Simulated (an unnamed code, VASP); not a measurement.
# Cu3O2 in VASP and in the unnamed code

```
Cu O
1.0
     3.63317    0.00000    0.00000
    -1.81659    3.14642    0.00000
     0.00000    0.00000    4.50638
Cu O
3 2
Direct
  0.66667 0.33333 0.24227
  0.66667 0.33333 0.75773
  0.00000 0.00000 0.50000
  0.00000 0.00000 0.00000
  0.33333 0.66667 0.50000
```

Change from the starting cell: species swapped into the Co3Ge2 type (P-6m2, No. 187).

Alike in both runs: task relaxation of cell and atoms; functional PBE; k mesh 6 × 6 × 4; occupations gaussian, width 0.1 eV; collinear spin.

|  | VASP | unnamed code |
| --- | --- | --- |
| version | VASP 6.6.1 | unnamed code |
| potentials or method | VASP PAW PBE potentials, release 64 (Cu, O) | scalar-relativistic, plane waves, PAW |
| plane-wave cutoff (eV) | 600 | 420 |
| valence electrons in the cell | 45 | 69 |

The unnamed code gave:

| Quantity | Value |
| --- | --- |
| gap on the k mesh at the Fermi level, each at its own relaxed structure (eV) | none |
| net moment per atom (μB) | 0.11 |
| size of the moment on the site where the two differ most (μB) | 0.17 |
| relaxed volume (Å³/atom) | 11.65 |
| relaxed length of the cell vector where the two differ most in proportion (Å) | 6.486 |

**Question.** What did VASP give for the same quantities?

**Answer.** gap on the k mesh at the Fermi level, each at its own relaxed structure (eV): none; net moment per atom (μB): 0.12; size of the moment on the site where the two differ most (μB): 0.18; relaxed volume (Å³/atom): 11.20; relaxed length of the cell vector where the two differ most in proportion (Å): 6.002.

Site moments also hang on the region over which each program counts them. A gap of «none» marks a metal or a gap that the smearing closes. One of these differences is far larger than is usual between the two programs; its cause wasn't traced. VASP's potentials hold 45 valence electrons a cell and the unnamed code's 69, so a difference there can come from the potentials and not from the codes.

Run times:

- unnamed code: 258 s of wall time on 1 thread of an Arm Neoverse V2, started by `dft run input.yaml --threads 1 --pin off --max-ram 2560MiB --backend cpu --events-out ev --progress --plain --runs-dir out`.

Each time is that of a single run on a host shared with other jobs, which can slow it. The unnamed code's time covers its whole relaxation, of 19 steps. The unnamed code was a development build.
